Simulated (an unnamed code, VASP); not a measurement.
**CaB2 in VASP and in the unnamed code**

POSCAR

```
CaB2
1.0
    3.6654712104      0.0000000000      0.0000000000
   -1.8327356052      3.1743911851      0.0000000000
    0.0000000000      0.0000000000      4.0569213284
Ca B
1 2
Direct
    0.0000000000      0.0000000000      0.0000000000
    0.3333333333      0.6666666667      0.5000000000
    0.6666666667      0.3333333333      0.5000000000
```

INCAR.step1

```
PREC = Accurate ; ENCUT = 600
ISMEAR = 0 ; SIGMA = 0.1
LREAL = False ; LASPH = True
NELM = 80 ; GGA = PE
ALGO = Normal ; EDIFF = 1E-4
LWAVE = True ; LCHARG = False
```

File INCAR.step2:

```
PREC = Accurate ; ENCUT = 600
EDIFF = 1E-6 ; ISMEAR = 0
SIGMA = 0.1 ; LREAL = False
LASPH = True ; NELM = 80
ALGO = Normal ; ISIF = 3
LWAVE = False ; LCHARG = False
METAGGA = R2SCAN ; LMIXTAU = True
IBRION = 2 ; NSW = 80
EDIFFG = -0.05 ; ISTART = 1
```

Contents of KPOINTS:

```
Automatic mesh
0
Gamma
  6 6 6
```

Input for the unnamed code:

```yaml
crystal:
  lattice:
    - [3.6654712104, 0.0, 0.0]
    - [-1.8327356052, 3.1743911851, 0.0]
    - [0.0, 0.0, 4.0569213284]
  atoms:
    - { symbol: Ca, position: [0.0, 0.0, 0.0] }
    - { symbol: B, position: [0.3333333333, 0.6666666667, 0.5] }
    - { symbol: B, position: [0.6666666667, 0.3333333333, 0.5] }
basis:
  ecutwfc: 500
kpoints:
  mp_grid: { grid: [6, 6, 6] }
hamiltonian:
  xc: r2scan
scf:
  occupations: { method: gaussian, width: 0.1 }
output:
  forces: true
  stress: true
  eigenvalues: true
relax:
  adjacent_minimum: "off"
  f_tol: 0.05
  max_steps: 60
  cell: { stress_tol: 0.5 }
```

Alike in both runs: task relaxation of cell and atoms; functional r2SCAN; k mesh 6 × 6 × 6; occupations gaussian, width 0.1 eV; no spin polarisation.

```csv
,VASP,unnamed code
version,VASP 6.6.1,unnamed code
potentials or method,"VASP PAW PBE potentials, release 64 (Ca_sv, B), cutoff 600 eV","scalar-relativistic, plane waves, PAW"
valence electrons in the cell,16,16
```

```tsv
	VASP	unnamed code	unnamed code less VASP
gap on the k mesh at the Fermi level, each at its own relaxed structure (eV)	none	none	-
relaxed volume (Å³/atom)	12.23	12.19	-0.042
relaxed length of the cell vector where the two differ most in proportion (Å)	4.077	4.067	-0.0100
```

VASP's potentials were made for PBE, not for r2SCAN. A gap of «none» marks a metal or a gap that the smearing closes.

Noted on VASP's run: the volume moved by over 15 %.

Run times:

|  | VASP | unnamed code |
| --- | --- | --- |
| wall time | not given | 15 s |
| run on | 1 core | 1 thread |
| processor | Intel Xeon Platinum 8259CL (Skylake/Cascade Lake) | not recorded |
| launch command | `mpirun -np 1 vasp_std > vasp.out` | `dft run input.yaml --threads 1 --pin off --max-ram 1331MiB --backend cpu --events-out ev --progress --plain --runs-dir out` |

Each time is that of a single run on a host shared with other jobs, which can slow it. The unnamed code's time covers its whole relaxation, of 7 steps. The unnamed code was a development build. These times show the scale of the cost.
